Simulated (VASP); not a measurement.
# Sc3B2N (P6/mmm) in VASP: notebook, part 2 of 2

VASP 6.6.1.

## Step 3: Relaxation of cell and atoms, PBE

This run uses another cell than the first one, of 13.32 Å³/atom.

The input, INCAR:

```
  PREC = Accurate
  ENCUT = 600
  EDIFF = 1E-7
  ISMEAR = 0
  SIGMA = 0.15
  LREAL = F
  LASPH = T
  NELM = 120
  ALGO = Normal
  ISIF = 3
  LWAVE = F
  LCHARG = F
  GGA = PE
  IBRION = 2
  NSW = 36
  EDIFFG = -0.08
  GGA_COMPAT = F
  NELMIN = 4
```

The input, KPOINTS:

```
Automatic mesh
0
Gamma
  3 3 4
```

The input, POSCAR:

```
Sc3B2N
1.0
    5.4004827500      0.0000000000      0.0000000000
   -2.7002413700      4.6769552500      0.0000000000
    0.0000000000      0.0000000000      3.1639005000
Sc B N
3 2 1
Direct
    0.0000000000      0.5000000000      0.0000000000
    0.5000000000      0.5000000000      0.0000000000
    0.5000000000      0.0000000000      0.0000000000
    0.6666666700      0.3333333300      0.5000000000
    0.3333333300      0.6666666700      0.5000000000
    0.0000000000      0.0000000000      0.5000000000
```

Potentials or basis: VASP PAW PBE potentials, release 64 (Sc_sv, B, N).

Command:

```
cat potpaw_PBE.64/Sc_sv/POTCAR potpaw_PBE.64/B/POTCAR potpaw_PBE.64/N/POTCAR > POTCAR
mpirun -np 1 vasp_std > vasp.out
```

OUTCAR:

```text
PREC = Accurate
   ENCUT = 600
   EDIFF = 1E-7
   ISMEAR = 0
   LREAL = F
   LASPH = T
   NELM = 120
   ISIF = 3
   GGA = PE
   IBRION = 2
   NSW = 36
   EDIFFG = -0.08
   NELMIN = 4

 ion  position               nearest neighbor table
   1  0.000  0.500  0.000-   4 2.22   5 2.22   4 2.22   5 2.22   3 2.70   3 2.70   2 2.70   2 2.70

   2  0.500  0.500  0.000-   4 2.22   5 2.22   4 2.22   5 2.22   3 2.70   3 2.70   1 2.70   1 2.70

   3  0.500  0.000  0.000-   4 2.22   5 2.22   4 2.22   5 2.22   2 2.70   2 2.70   1 2.70   1 2.70

   4  0.667  0.333  0.500-   3 2.22   3 2.22   1 2.22   1 2.22   2 2.22   2 2.22
   5  0.333  0.667  0.500-   3 2.22   3 2.22   1 2.22   1 2.22   2 2.22   2 2.22
   6  0.000  0.000  0.500-

  LATTYP: Found a hexagonal cell.
 ALAT       =     5.4004827500
 C/A-ratio  =     0.5858551256

  Lattice vectors:

 A1 = (   5.4004827500,   0.0000000000,   0.0000000000)
 A2 = (  -2.7002413700,   4.6769552500,   0.0000000000)
 A3 = (   0.0000000000,   0.0000000000,   3.1639005000)

Analysis of symmetry for initial positions (statically):
=====================================================================
 Subroutine PRICEL returns:
 Original cell was already a primitive cell.

 Routine SETGRP: Setting up the symmetry group for a
 hexagonal supercell.

 Subroutine GETGRP returns: Found 24 space group operations
 (whereof 24 operations were pure point group operations)
 out of a pool of 24 trial point group operations.

The static configuration has the point symmetry D_6h.

Analysis of symmetry for dynamics (positions and initial velocities):
=====================================================================
 Subroutine PRICEL returns:
 Original cell was already a primitive cell.

 Routine SETGRP: Setting up the symmetry group for a
 hexagonal supercell.

 Subroutine GETGRP returns: Found 24 space group operations
 (whereof 24 operations were pure point group operations)
 out of a pool of 24 trial point group operations.

The dynamic configuration has the point symmetry D_6h.

 Subroutine INISYM returns: Found 24 space group operations
 (whereof 24 operations are pure point group operations),
 and found     1 'primitive' translations

----------------------------------------------------------------------------------------

                                     Primitive cell

  volume of cell :      79.9132

  direct lattice vectors                    reciprocal lattice vectors
     5.400482750  0.000000000  0.000000000     0.185168631  0.106907159  0.000000000
    -2.700241370  4.676955250  0.000000000     0.000000000  0.213814319  0.000000000
     0.000000000  0.000000000  3.163900500     0.000000000  0.000000000  0.316065565

  length of vectors
     5.400482750  5.400482744  3.163900500     0.213814318  0.213814319  0.316065565

  position of ions in fractional coordinates (direct lattice)
     0.000000000  0.500000000  0.000000000
     0.500000000  0.500000000  0.000000000
     0.500000000  0.000000000  0.000000000
     0.666666670  0.333333330  0.500000000
     0.333333330  0.666666670  0.500000000
     0.000000000  0.000000000  0.500000000

  ion indices of the primitive-cell ions
   primitive index   ion index
                 1           1
                 2           2
                 3           3
                 4           4
                 5           5
                 6           6

----------------------------------------------------------------------------------------

 KPOINTS: Automatic mesh

Automatic generation of k-mesh.
 Grid dimensions read from file:
 generate k-points for:    3    3    4

 Generating k-lattice:

  Cartesian coordinates                     Fractional coordinates (reciprocal lattice)
     0.061722877  0.035635720  0.000000000     0.333333333  0.000000000  0.000000000
     0.000000000  0.071271440  0.000000000     0.000000000  0.333333333  0.000000000
     0.000000000  0.000000000  0.079016391     0.000000000  0.000000000  0.250000000

  Length of vectors
     0.071271439  0.071271440  0.079016391

  Shift w.r.t. Gamma in fractional coordinates (k-lattice)
     0.000000000  0.000000000  0.000000000

 Subroutine IBZKPT returns following result:
 ===========================================

 Found      9 irreducible k-points:

 Following reciprocal coordinates:
            Coordinates               Weight
  0.000000  0.000000  0.000000      1.000000
  0.333333  0.000000  0.000000      6.000000
  0.333333  0.333333  0.000000      2.000000
  0.000000  0.000000  0.250000      2.000000
  0.333333  0.000000  0.250000     12.000000
  0.333333  0.333333  0.250000      4.000000
  0.000000  0.000000  0.500000      1.000000
  0.333333  0.000000  0.500000      6.000000
  0.333333  0.333333  0.500000      2.000000
   k-points           NKPTS =      9   k-points in BZ     NKDIM =      9   number of bands    NBANDS=     26
   number of dos      NEDOS =    301   number of ions     NIONS =      6
   total plane-waves  NPLWV =  64512
   dimension x,y,z NGX =    48 NGY =   48 NGZ =   28
   dimension x,y,z NGXF=    96 NGYF=   96 NGZF=   56
   ions per type =               3   2   1
   NGX,Y,Z   is equivalent  to a cutoff of  14.78, 14.78, 14.71 a.u.
   NGXF,Y,Z  is equivalent  to a cutoff of  29.55, 29.55, 29.42 a.u.
 SYSTEM =  unknown system
   PREC   = accura    normal or accurate (medium, high low for compatibility)
   ISTART =      0    job   : 0-new  1-cont  2-samecut
   ICHARG =      2    charge: 1-file 2-atom 10-const
   ISPIN  =      1    spin polarized calculation?
   LNONCOLLINEAR =      F non collinear calculations
   LSORBIT =      F    spin-orbit coupling
   LASPH  =      T    aspherical Exc in radial PAW
   ENCUT  =  600.0 eV  44.10 Ry    6.64 a.u.  10.79 10.79  6.32*2*pi/ulx,y,z
   NELM   =    120;   NELMIN=  4; NELMDL= -5     # of ELM steps
   EDIFF  = 0.1E-06   stopping-criterion for ELM
   LREAL  =      F    real-space projection
   EDIFFG = -.8E-01   stopping-criterion for IOM
   NSW    =     36    number of steps for IOM
   IBRION =      2    ionic relax: 0-MD 1-quasi-New 2-CG
   NFREE  =      1    steps in history (QN), initial steepest desc. (CG)
   ISIF   =      3    stress and relaxation
   ISYM   =      2    0-nonsym 1-usesym 2-fastsym
   POTIM  = 0.5000    time-step for ionic-motion
   TEBEG  =    0.0;   TEEND  =   0.0 temperature during run
   PSTRESS=    0.0 pullay stress
   NELECT =      44.0000    total number of electrons
   NUPDOWN=      -1.0000    fix difference up-down
   EMIN   =  10.00;   EMAX   =-10.00  energy-range for DOS
   EFERMI =   0.00;   METHOD = LEGACY
   ISMEAR =     0;   SIGMA  =   0.15  broadening in eV -4-tet -1-fermi 0-gaus
   EFERMI_NEDOS =   21; number of points for ismear=-14 and -15
   IALGO  =     38    algorithm
   IMIX   =      4    mixing-type and parameters
     AMIX     =   0.40;   BMIX     =  1.00
     AMIX_MAG =   1.60;   BMIX_MAG =  1.00
  volume/ion in A,a.u.               =      13.32        89.88
  Fermi-wavevector in a.u.,A,eV,Ry     =   1.341795  2.535625 24.496119  1.800414
  Thomas-Fermi vector in A             =   2.470000
   LORBIT       =      0    0 simple, 1 ext, 2 COOP (PROOUT), +10 PAW based schemes
   GGA     = PE    functional components
   LHFCALC =     F    Hartree Fock is set to
   AEXX    =    0.0000 exact exchange contribution
   IVDW    =     0    specifies the selected vdW correction
   LEPSILON=     F    determine dielectric tensor
   LRPA    =     F    only Hartree local field effects (RPA)
 conjugate gradient relaxation of ions
 non-spin polarized calculation
 Gauss-broadening in eV      SIGMA  =   0.15
  energy-cutoff  :      600.00
  volume of cell :       79.91
 maximum number of plane-waves:      2713
 NGX is ok and might be reduce to    48

--------------------------------------- Ionic step        1  -------------------------------------------

 number of electron      44.0000008 magnetization

 Free energy of the ion-electron system (eV)
  ---------------------------------------------------
  ext. energy  EPLUGINS =         0.00000000
  ---------------------------------------------------
  free energy    TOTEN  =       -33.45646005 eV

  energy without entropy =      -33.39292080  energy(sigma->0) =      -33.42469043

 E-fermi :   4.6967     XC(G=0): -11.0167

 val. band max:        4.6802399682   @ k =   0.3333   0.3333   0.0000
 cond. band min:       4.7612003694   @ k =   0.3333   0.0000   0.2500
 fundamental gap:      0.0809604012
 Fermi energy:         4.6967238869

 k-point     1 :       0.0000    0.0000    0.0000
  band No.  band energies     occupation
      1     -43.8512      2.00000
      2     -43.5770      2.00000
      3     -43.5770      2.00000
      4     -23.4175      2.00000
      5     -22.9291      2.00000
      6     -22.9291      2.00000
[... 675 lines left out ...]
  energy  without entropy=      -35.5304019377  energy(sigma->0) =      -35.54483750

--------------------------------------- Ionic step        5  -------------------------------------------

 number of electron      44.0000002 magnetization

 Free energy of the ion-electron system (eV)
  ---------------------------------------------------
  ext. energy  EPLUGINS =         0.00000000
  ---------------------------------------------------
  free energy    TOTEN  =       -35.61176022 eV

  energy without entropy =      -35.56913569  energy(sigma->0) =      -35.59044795

 E-fermi :   2.7259     XC(G=0):  -9.8492

 val. band max:        2.6923855490   @ k =   0.0000   0.0000   0.0000
 cond. band min:       2.7886829403   @ k =   0.0000   0.0000   0.5000
 fundamental gap:      0.0962973912
 Fermi energy:         2.7259420593

 k-point     1 :       0.0000    0.0000    0.0000
  band No.  band energies     occupation
      1     -46.2214      2.00000
      2     -46.1584      2.00000
      3     -46.1584      2.00000
      4     -25.1289      2.00000
      5     -25.1289      2.00000
      6     -25.0492      2.00000
[... 283 lines left out ...]
  FREE ENERGIE OF THE ION-ELECTRON SYSTEM (eV)
  ---------------------------------------------------
  free  energy   TOTEN  =       -35.6117602192 eV

  energy  without entropy=      -35.5691356865  energy(sigma->0) =      -35.59044795

 reached required accuracy - stopping structural energy minimisation
```

It took 4.2 min on 1 thread of Intel Xeon 8481C, shared host; peak memory 0.26 GiB.

Results:

- Free energy: -35.6118 eV
- Relaxed volume: 17.30 Å³/atom
- Relaxed cell: a = 6.162 Å, b = 6.162 Å, c = 3.157 Å, α = 90.00°, β = 90.00°, γ = 120.00°
- Space group after relaxing (to 0.1 Å): P6/mmm (No. 191)
- Energy gained by relaxing: 359.2 meV/atom
- Ionic steps: 5
- Pressure after relaxing: 0.0 GPa
- Band gap on the k mesh: zero (bands 22 and 23 overlap by 0.73 eV)

The path:
| step | energy change (eV) | largest force (eV/Å) | pressure (GPa) | volume (Å³) |
| --- | --- | --- | --- | --- |
| 1 | 0.0000 | 0.0000 | 28.71 | 79.91 |
| 2 | -1.7392 | 0.0000 | -5.50 | 110.74 |
| 3 | -1.8449 | 0.0000 | -0.82 | 103.36 |
| 4 | -2.1028 | 0.0000 | -0.39 | 103.73 |
| 5 | -2.1553 | 0.0000 | 0.00 | 103.83 |

Final structure:
```cif
data_structure
_symmetry_space_group_name_H-M 'P 1'
_symmetry_Int_Tables_number 1
_cell_length_a 6.1623
_cell_length_b 6.1623
_cell_length_c 3.1571
_cell_angle_alpha 90.000
_cell_angle_beta 90.000
_cell_angle_gamma 120.000
_cell_volume 103.83
loop_
_atom_site_label
_atom_site_type_symbol
_atom_site_fract_x
_atom_site_fract_y
_atom_site_fract_z
_atom_site_occupancy
Sc1 Sc 0.00000 0.50000 0.00000 1
Sc2 Sc 0.50000 0.50000 0.00000 1
Sc3 Sc 0.50000 0.00000 0.00000 1
B1 B 0.66667 0.33333 0.50000 1
B2 B 0.33333 0.66667 0.50000 1
N1 N 0.00000 0.00000 0.50000 1
```

Caveat: the k points lie up to 0.50 Å⁻¹ apart in the final cell, too coarse for converged energies and pressures of a metal; the volume moved by over 15 % at a fixed basis, so the end points are rough.

The gap in the log of VASP goes by the Fermi energy; the results here count the filled bands.